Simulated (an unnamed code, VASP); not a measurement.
**Sr2C in VASP and in the unnamed code**

```
C Sr
1.0
     0.00000    3.36014    3.46229
     3.36014    0.00000    3.46229
     3.36014    3.36014    0.00000
C Sr
1 2
Direct
  0.00000 0.00000 0.00000
  0.25000 0.25000 0.25000
  0.75000 0.75000 0.75000
```

Change from the starting cell: uniaxial_z strain +3.0%.

Alike in both runs: task single point; functional HSE06; k mesh 4 × 4 × 4; occupations fermi-dirac, width 0.02 eV; no spin polarisation.

|  | VASP | unnamed code |
| --- | --- | --- |
| version | VASP 6.6.1 | unnamed code |
| potentials or method | VASP PAW PBE potentials, release 64 (C, Sr_sv) | plane waves, PAW |
| plane-wave cutoff (eV) | 520 | 420 |
| valence electrons in the cell | 24 | 24 |

|  | VASP | unnamed code | unnamed code less VASP |
| --- | --- | --- | --- |
| pressure (GPa) | -0.8 | -1.0 | -0.19 |
| traceless stress, the component that is largest in VASP (GPa) | -2.19 | -2.19 | +0.007 |

The unnamed code's warnings: stress exchange threshold loose, stress scf threshold loose.

How long it took:

|  | VASP | unnamed code |
| --- | --- | --- |
| wall time | not given | 16 s |
| run on | 1 core | 4 threads |
| processor | Intel Xeon Platinum 8259CL (Skylake/Cascade Lake) | Arm Neoverse V2 |
| launch command | `mpirun -np 1 vasp_std > vasp.out` | `dft run input.yaml --threads 4 --pin off --max-ram 3686MiB --backend cpu --events-out ev --progress --plain --runs-dir out` |

Each time is that of a single run on a host shared with other jobs, which can slow it. A time includes anything else that the run computed. The unnamed code was a development build. These times show the scale of the cost.
